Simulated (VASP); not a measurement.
**K2S: single point with LDA**

The system is K2S.

```
CELL_PARAMETERS angstrom
0.00000 3.70694 3.70694
3.70694 0.00000 3.70694
3.70694 3.70694 0.00000
ATOMIC_POSITIONS crystal
K 0.25000 0.25000 0.25000
K 0.75000 0.75000 0.75000
S 0.00000 0.00000 0.00000
```

```json
{
  "Program": "VASP 6.6.1",
  "Task": "single point",
  "Functional": "LDA",
  "Potentials or basis": "VASP PAW LDA potentials, release 64 (K_sv, S)",
  "Cutoff": "500 eV",
  "k mesh": "6 × 6 × 6",
  "Occupations": "fermi-dirac, width 0.05 eV",
  "Spin": "no spin polarisation",
  "Dipole correction": "no",
  "Further INCAR settings": "ALGO = Normal; EDIFF = 1e-06; NBANDS = 19"
}
```

- Pressure: -1.7 GPa
- Band gap on the k mesh: 2.10 eV (least direct gap 2.31 eV)

Levels at points of the mesh, in eV from the valence-band top:
```tsv
k point	band 9	band 10	band 11	band 12	band 13	band 14	band 15	band 16
(0.00, 0.00, 0.00)	-9.55	-0.20	-0.20	-0.20	2.10	5.27	5.27	7.28
(0.50, 0.00, 0.00)	-9.34	-0.66	-0.07	-0.07	4.50	4.74	5.61	5.61
(0.50, 0.50, 0.00)	-9.30	-0.79	0.00	0.00	3.29	5.04	6.36	6.39
```

Run time: 33 s on 1 thread of Intel(R) Xeon(R) Platinum 8375C CPU @ 2.90GHz (Ice Lake), with other jobs on the host, peak memory 0.19 GiB.

A k mesh can miss the band edges.
